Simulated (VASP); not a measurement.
InBiSe4, 6 atoms in the cell. The structure is trigonal, space group P-3m1 (No. 164). The conventional cell has a = 4.000 Å, b = 4.000 Å, c = 11.700 Å, α = 90.00°, β = 90.00°, γ = 120.00°. In (site symmetry -3m) has 6 Se at 2.77 Å within 3.6 Å. Bi (site symmetry -3m) has 6 Se at 2.80 Å within 3.7 Å. Within 3.6 Å of Se (site symmetry 3m) lie 3 In at 2.77 Å and 3 Se at 3.59 Å. Within 3.7 Å of Se (site symmetry 3m) lie 3 Bi at 2.80 Å and 3 Se at 3.59 Å. 

```yaml
Program: VASP 6.6.1
Task: relaxation of cell and atoms
Functional: PBE
Potentials_or_basis: VASP PAW PBE potentials, release 64 (In_d, Bi_d, Se)
Cutoff: 500 eV
k_mesh: 4 × 4 × 1
Occupations: gaussian, width 0.15 eV
Spin: no spin polarisation
Dipole_correction: no
Further_INCAR_settings: ALGO = Normal; EDIFF = 1e-07; IBRION = 2; EDIFFG = -0.08; NSW = 36; ISIF = 3
```

Potentials or basis: VASP PAW PBE potentials, release 64 (In_d, Bi_d, Se).

Run with:

```sh
$ cat potpaw_PBE.64/In_d/POTCAR potpaw_PBE.64/Bi_d/POTCAR potpaw_PBE.64/Se/POTCAR > POTCAR
$ mpirun -np 1 vasp_std > vasp.out
```

Hardware: 1 thread of Intel(R) Xeon(R) Processor (Emerald Rapids), on a shared host.

How long does it take, and how much memory?

Run time: 7.4 min on 1 thread of Intel(R) Xeon(R) Processor (Emerald Rapids) (shared host), peak memory 0.29 GiB. Counts: scf iterations 170, k points 4, ion steps 16.
